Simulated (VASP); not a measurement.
Runs of VASP 6.6.1 on RaSe. The structure is that of space group Pm-3m (No. 221), or close to it. The cells are those of the table. 

| level | cell | k mesh | grid for exact exchange (PRECFOCK) | share of exact exchange | screening parameter | gap on the mesh (eV) | pressure (GPa) |
| --- | --- | --- | --- | --- | --- | --- | --- |
| HSE06 | a = 4.070 Å, 2 atoms | 4 × 4 × 4 | Normal | 0.25 | 0.2079 1/Å | 2.50 | -0.1 |
| PBE | a = 4.253 Å, 2 atoms | 6 × 6 × 6 | - | - | - | 1.63 | -3.2 |
| HSE06 | a = 4.015 Å, 2 atoms | 4 × 4 × 4 | Normal | 0.25 | 0.2079 1/Å | 2.45 | (a) |
| PBE | a = 4.094 Å, 2 atoms | 6 × 6 × 6 | - | - | - | (b) | 0.0 |

Alike in all rows: task single point; potentials or basis VASP PAW PBE potentials, release 64 (Ra_sv, Se); no spin polarisation; cutoff (eV) 520; smearing gaussian 0.05 eV.

**Question.** Estimate the missing entries.

**Answer.** (a) 1.7; (b) 1.70.

Caveats: spin-orbit coupling is left out, which moves the levels of the heavy elements; the PAW data sets were made with another functional, which shifts forces and pressure a little (at least some runs); the cell stands under tension (at least some runs).

A k mesh can miss the band edges, and the runs leave out spin-orbit coupling on Ra, Se.

Wall time of the runs with 2 atoms in the input: PBE single point (2 runs), 9.9 to 14 s each; HSE06 single point (2 runs), 3.9 to 6 min each. They ran on one MPI rank of AMD EPYC 9R45 (Zen 5) or Intel Xeon 6975P-C (Granite Rapids). Launch command: `mpirun -np 1 vasp_std > vasp.out`. This isn't a like-for-like benchmark. The hosts were shared, so the times are rough.
